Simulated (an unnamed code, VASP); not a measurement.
# Two plane-wave programs on NbH2

Contents of INCAR:

```
PREC = Accurate
ENCUT = 520
EDIFF = 1E-7
ISMEAR = 0
SIGMA = 0.15
LREAL = F
LASPH = T
NELM = 80
ALGO = Normal
ISIF = 2
LWAVE = F
LCHARG = T
GGA = PS
LELF = T
LVHAR = T
NBANDS = 14
```

KPOINTS

```
regular mesh
0
Gamma
  16 16 16
```

The input POSCAR:

```
NbH2
1.0
    0.2828721099      2.4086645188      2.4086645188
    2.4086645188      0.2828721099      2.4086645188
    2.4086645188      2.4086645188      0.2828721099
Nb H
1 2
Direct
    0.0000000000      0.0000000000      0.0000000000
    0.2500000000      0.2500000000      0.2500000000
    0.7500000000      0.7500000000      0.7500000000
```

Input for the unnamed code:

```yaml
crystal:
  lattice:
    - [0.2828721099, 2.4086645188, 2.4086645188]
    - [2.4086645188, 0.2828721099, 2.4086645188]
    - [2.4086645188, 2.4086645188, 0.2828721099]
  atoms:
    - { symbol: Nb, position: [0.0, 0.0, 0.0] }
    - { symbol: H, position: [0.25, 0.25, 0.25] }
    - { symbol: H, position: [0.75, 0.75, 0.75] }
basis:
  ecutwfc: 520.0
kpoints:
  mp_grid: { grid: [16, 16, 16] }
hamiltonian:
  xc: pbesol
  pseudopotentials: { kind: paw }
scf:
  occupations: { method: gaussian, width: 0.15 }
output:
  forces: true
  stress: true
  eigenvalues: true
```

Alike in both runs: task single point; functional PBEsol; k mesh 16 × 16 × 16; occupations gaussian, width 0.15 eV; no spin polarisation.

```csv
,VASP,unnamed code
version,VASP 6.6.1,unnamed code
potentials or method,"VASP PAW PBE potentials, release 64 (Nb_sv, H)","scalar-relativistic, plane waves, PAW"
plane-wave cutoff (eV),520,520
valence electrons in the cell,15,15
```

```csv
,VASP,unnamed code,unnamed code less VASP
gap on the k mesh at the Fermi level (eV),none,none,-
pressure (GPa),7.6,8.0,+0.44
"traceless stress, the component that is largest in VASP (GPa)",-13.22,-13.23,-0.010
rms of the force components (eV/Å),0.342,0.343,+0.0009
```

VASP's potentials were made for PBE, not for PBEsol. Atom by atom the forces differ by 0.001 eV/Å (rms over components). A gap of «none» marks a metal or a gap that the smearing closes. The functional is the same, so the differences come from potentials, cutoffs and numerics.

How long it took:

|  | unnamed code | VASP |
| --- | --- | --- |
| wall time | 13 s | not given |
| run on | 1 thread | 1 core |
| processor | Arm Neoverse N1 | Intel Xeon 6975P-C (Granite Rapids) |
| launch command | `dft run input.yaml --threads 1 --pin off --max-ram 2048MiB --backend cpu --events-out ev --progress --plain --runs-dir out` | `mpirun -np 1 vasp_std > vasp.out` |

Each run was timed once on a shared host, so it is rough. A run may also have computed things that aren't shown. The unnamed code was a development build. These times show the scale of the cost.
